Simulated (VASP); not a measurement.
Here is a VASP 6.6.1 calculation.

File INCAR:

```
SYSTEM = Hf8O17
ALGO = Normal
EDIFF = 1E-6
ENCUT = 520
GGA = PE
GGA_COMPAT = .FALSE.
ISIF = 2
ISMEAR = -1
LASPH = .TRUE.
LCHARG = .FALSE.
LREAL = .FALSE.
LWAVE = .FALSE.
NBANDS = 109
NELM = 120
PREC = Accurate
SIGMA = 0.01
```

Contents of KPOINTS:

```
k-points
0
G
  1 1 1
  0 0 0
```

File POSCAR:

```
Hf8O17
1.0
    0.0000000000      5.0697034800      5.1017273300
    5.2943205200      0.0000000000      5.1017273300
    5.2943205200      5.0697034800      0.0000000000
Hf O
8 17
Direct
    0.2636072984      0.0101393975      0.0181892614
    0.7629207193      0.5028678230      0.5227448084
    0.2916760764      0.4799392502      0.9810831738
    0.7967739443      0.9754328819      0.4849379005
    0.2580403532      0.0268686406      0.4941561047
    0.7476266526      0.5359607633     -0.0430716399
    0.2813088082      0.4914359398      0.4605744232
    0.7837046509      1.0086388846      0.9549972346
    0.0566006049      0.3296193698      0.0153402890
    0.5399993586      0.8088653601      0.5928809021
    0.4302515584      0.4477616537      0.6622699317
    0.9304719217      0.9525130711      0.1660436875
    0.1256348534      0.3928926626      0.3396170117
    0.6359527438      0.8866194161      0.8508858908
    0.3768966846      0.6432822986      0.1001872335
    0.8690679888      0.1503965304      0.5964043074
    0.1641259974      0.8611557674      0.3912013529
    0.6663598401      0.3563271172      0.8852348500
    0.4148191691      0.1176992946      0.1228463987
    0.9285730591      0.6017633338      0.6197263692
    0.1984155572      0.1524369843      0.7216940741
    0.6415154737      0.7497715436      0.2542743921
    0.0842549280      0.7791487224      0.8405303219
    0.5618662181      0.2442834904      0.3589621929
    0.7745872300      0.5342492812      0.2217091056
```

Potentials or basis: VASP PAW PBE potentials, release 64 (Hf_pv, O).

Launch:

```console
$ cat potpaw_PBE.64/Hf_pv/POTCAR potpaw_PBE.64/O/POTCAR > POTCAR
$ mpirun -np 1 vasp_gam > vasp.out
```

(1) What does it give for the largest force?

(2) What does it give for the pressure?

Results:

(1) 0.311 eV/Å.

(2) 1.4 GPa.

Caveat: the k points lie up to 1.06 Å⁻¹ apart, too coarse for converged energies, forces and pressures.

Time and hardware: the PBE single point behind this (25 atoms in its input) took 69 s of wall time on one MPI rank of Intel Xeon 8481C. The host was shared, so the time is rough.
